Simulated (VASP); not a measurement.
Set up this calculation in VASP 6.6.1, as the native input.

- Task: single point
- Functional: PBEsol
- Potentials or basis: VASP PAW PBE potentials, release 64 (Si, Sc_sv)
- Cutoff: 400 eV
- k mesh: 1 × 1 × 1, shifted
- Occupations: fermi-dirac, width 0.05 eV
- Spin: no spin polarisation
- Dipole correction: no
- Further INCAR settings: LREAL = Auto; ALGO = Normal; EDIFF = 1e-06; NBANDS = 173; ISYM = 0

The structure of ScSi31 (a cell with a defect) lies in POSCAR:

```
ScSi31
1.0
   10.8655790000      0.0000000000      0.0000000000
    0.0000000000     10.8655790000      0.0000000000
    0.0000000000      0.0000000000     10.8655790000
Si Sc
62 2
Direct
    0.0023660000      0.0029230000      0.0025940000
    0.9914720000      0.9980200000      0.4980380000
    0.9911980000      0.4990950000      0.0000400000
    0.0309230000      0.5334720000      0.5333140000
    0.5005330000      0.9988020000      0.9961870000
    0.5045810000      0.0034090000      0.4987050000
    0.5048240000      0.4989110000      0.0045670000
    0.1269540000      0.1287740000      0.1285350000
    0.1188160000      0.1213430000      0.6220230000
    0.1200950000      0.6224820000      0.1226790000
    0.6241500000      0.1241150000      0.1234690000
    0.6383110000      0.1241160000      0.6202300000
    0.6375940000      0.6221450000      0.1245480000
    0.6063210000      0.6065060000      0.6064930000
    0.2492960000      0.2491670000      0.9982840000
    0.2490340000      0.2424150000      0.4960790000
    0.2454310000      0.7432090000      0.9930160000
    0.2608750000      0.7515280000      0.4708920000
    0.7556920000      0.2486590000      0.0049670000
    0.7506130000      0.2645870000      0.4981650000
    0.7498710000      0.7506180000      0.9954420000
    0.7423740000      0.7403130000      0.4991620000
    0.3777810000      0.3709400000      0.1237990000
    0.3656670000      0.3165190000      0.6622520000
    0.3694750000      0.8746940000      0.1156040000
    0.3774750000      0.8737860000      0.6146800000
    0.8748960000      0.3752380000      0.1358560000
    0.8843740000      0.3880690000      0.6193720000
    0.8750790000      0.8745720000      0.1226900000
    0.8654440000      0.8718430000      0.6207080000
    0.2491440000      0.9979900000      0.2484530000
    0.2455020000      0.9933640000      0.7427800000
    0.2509920000      0.4985030000      0.2448480000
    0.2594130000      0.4701920000      0.7547880000
    0.7554510000      0.0050800000      0.2481820000
    0.7496780000      0.9955570000      0.7500150000
    0.7492240000      0.4989450000      0.2651660000
    0.7435210000      0.5003150000      0.7403200000
    0.3785050000      0.1228430000      0.3700750000
    0.3696890000      0.1194660000      0.8712630000
    0.3776500000      0.6537150000      0.3274290000
    0.3781800000      0.6148770000      0.8746370000
    0.8759590000      0.1350320000      0.3744380000
    0.8748160000      0.1228110000      0.8741920000
    0.8841950000      0.6195970000      0.3880380000
    0.8665910000      0.6216510000      0.8722660000
    0.0111610000      0.2587010000      0.2583120000
    0.9948920000      0.2495330000      0.7453970000
    0.9949710000      0.7456070000      0.2495970000
    0.9829310000      0.7480390000      0.7471910000
    0.5064580000      0.2518930000      0.2515550000
    0.5253010000      0.2317240000      0.7644340000
    0.5214750000      0.7670430000      0.2286230000
    0.4988780000      0.7408390000      0.7407860000
    0.1269050000      0.3918260000      0.3912190000
    0.1152190000      0.3690640000      0.8790700000
    0.1174240000      0.8769110000      0.3693270000
    0.1144210000      0.8726410000      0.8721700000
    0.6035070000      0.3895130000      0.3903750000
    0.6333580000      0.3770560000      0.8804230000
    0.6321950000      0.8797740000      0.3750720000
    0.6187630000      0.8701390000      0.8698000000
    0.4006380000      0.4971500000      0.5060180000
    0.1982270000      0.6843320000      0.6851860000
```

These files were run (other wordings do the same):

INCAR

```
SYSTEM = ScSi31
ALGO     = Normal         ! electronic algorithm
EDIFF    = 1E-6           ! SCF threshold, eV
ENCUT    = 400            ! plane-wave cutoff, eV
GGA      = PS             ! functional
GGA_COMPAT= .False.      
ISIF     = 2              ! what is computed and relaxed
ISMEAR   = -1             ! smearing method
ISYM     = 0            
LASPH    = .True.         ! aspherical terms in the spheres
LCHARG   = .True.         ! write CHGCAR
LELF     = .True.         ! ELF
LREAL    = Auto         
LVHAR    = .True.       
LWAVE    = .False.        ! write WAVECAR
NBANDS   = 173            ! bands
NELM     = 120            ! most SCF steps
PREC     = Accurate       ! precision mode
SIGMA    = 0.05           ! smearing width, eV
```

KPOINTS

```
Automatic mesh
0
Gamma
  1 1 1
  0.25 0.25 0.25
```

Potentials or basis: VASP PAW PBE potentials, release 64 (Si, Sc_sv).

The run is started by

```console
$ cat potpaw_PBE.64/Si/POTCAR potpaw_PBE.64/Sc_sv/POTCAR > POTCAR
$ mpirun -np 1 vasp_std > vasp.out
```

It gave:

- Pressure: 0.0 GPa
- Largest force: 0.372 eV/Å
- Band gap on the k mesh: 0.02 eV

Caveat: the PAW data sets were made with another functional, which shifts forces and pressure a little.

Run time: 45 min on 1 thread of Intel Xeon 8259CL, on a shared host, peak memory 0.91 GiB.
